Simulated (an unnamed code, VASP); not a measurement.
**Two plane-wave programs on Cu6H**

Contents of INCAR:

```
SYSTEM = Cu6H
ALGO = Fast
DIPOL = 0.5 0.5 0.303
EDIFF = 1E-7
ENCUT = 520
GGA = PE
IDIPOL = 3
ISIF = 2
ISMEAR = 0
LASPH = .TRUE.
LCHARG = .FALSE.
LDIPOL = .TRUE.
LREAL = .FALSE.
LWAVE = .FALSE.
NBANDS = 80
NELM = 100
PREC = Accurate
SIGMA = 0.1
```

The input KPOINTS:

```
k-points
0
G
  5 5 1
  0 0 0
```

POSCAR

```
Cu6H
1.0
    5.1332392722      0.0000000000      0.0000000000
    0.0000000000      5.1332392722      0.0000000000
    0.0000000000      0.0000000000     21.5289058579
Cu H
12 2
Direct
    0.2500000000      0.2500000000      0.1857967157
    0.2500000000      0.7500000000      0.1857967157
    0.7500000000      0.2500000000      0.1857967157
    0.7500000000      0.7500000000      0.1857967157
    0.0000000000      0.0000000000      0.2677566944
    0.0000000000      0.5000000000      0.2677566944
    0.5000000000      0.0000000000      0.2677566944
    0.5000000000      0.5000000000      0.2677566944
    0.2500000000      0.2500000000      0.3497114952
    0.2500000000      0.7500000000      0.3497114952
    0.7500000000      0.2500000000      0.3497114952
    0.7500000000      0.7500000000      0.3497114952
    0.1349654246      1.0000000000      0.5169285393
    0.3650345754      1.0000000000      0.5169285393
```

Input for the unnamed code:

```yaml
crystal:
  lattice:
    - [5.1332392722, 0.0, 0.0]
    - [0.0, 5.1332392722, 0.0]
    - [0.0, 0.0, 21.5289058579]
  atoms:
    - { symbol: Cu, position: [0.25, 0.25, 0.1857967157] }
    - { symbol: Cu, position: [0.25, 0.75, 0.1857967157] }
    - { symbol: Cu, position: [0.75, 0.25, 0.1857967157] }
    - { symbol: Cu, position: [0.75, 0.75, 0.1857967157] }
    - { symbol: Cu, position: [0.0, 0.0, 0.2677566944] }
    - { symbol: Cu, position: [0.0, 0.5, 0.2677566944] }
    - { symbol: Cu, position: [0.5, 0.0, 0.2677566944] }
    - { symbol: Cu, position: [0.5, 0.5, 0.2677566944] }
    - { symbol: Cu, position: [0.25, 0.25, 0.3497114952] }
    - { symbol: Cu, position: [0.25, 0.75, 0.3497114952] }
    - { symbol: Cu, position: [0.75, 0.25, 0.3497114952] }
    - { symbol: Cu, position: [0.75, 0.75, 0.3497114952] }
    - { symbol: H, position: [0.1349654246, 1.0, 0.5169285393] }
    - { symbol: H, position: [0.3650345754, 1.0, 0.5169285393] }
basis:
  ecutwfc: 420
kpoints:
  mp_grid: { grid: [5, 5, 1] }
hamiltonian:
  xc: pbe
scf:
  occupations: { method: gaussian, width: 0.1 }
output:
  forces: true
  eigenvalues: true
efield:
  axis: 3
  dipole_correction: true
  ramp_width: 0.04
```

Alike in both runs: task single point; functional PBE; k mesh 5 × 5 × 1; occupations gaussian, width 0.1 eV; no spin polarisation.

|  | VASP | unnamed code |
| --- | --- | --- |
| version | VASP 6.6.1 | unnamed code |
| potentials or method | VASP PAW PBE potentials, release 64 (Cu, H) | scalar-relativistic, plane waves, PAW |
| plane-wave cutoff (eV) | 520 | 420 |
| valence electrons in the cell | 134 | 230 |

|  | VASP | unnamed code | unnamed code less VASP |
| --- | --- | --- | --- |
| gap on the k mesh at the Fermi level (eV) | none | none | - |
| rms of the force components (eV/Å) | 1.015 | 1.015 | -0.0001 |

Atom by atom the forces differ by 0.011 eV/Å (rms over components). A gap of «none» marks a metal or a gap that the smearing closes. VASP's potentials hold 134 valence electrons a cell and the unnamed code's 230, so a difference there can come from the potentials and not from the codes.

Run times:

|  | unnamed code | VASP |
| --- | --- | --- |
| wall time | 17 s | not given |
| run on | 4 threads | 1 core |
| processor | Arm Neoverse V2 | virtual AMD Turin |
| launch command | `dft run input.yaml --threads 4 --pin off --max-ram 12288MiB --backend cpu --events-out ev --progress --plain --runs-dir out` | `mpirun -np 1 vasp_std > vasp.out` |

Each run was timed once on a host shared with other jobs, which can slow it. A run may also have computed things that aren't shown. The unnamed code was a development build. These times show the scale of the cost.
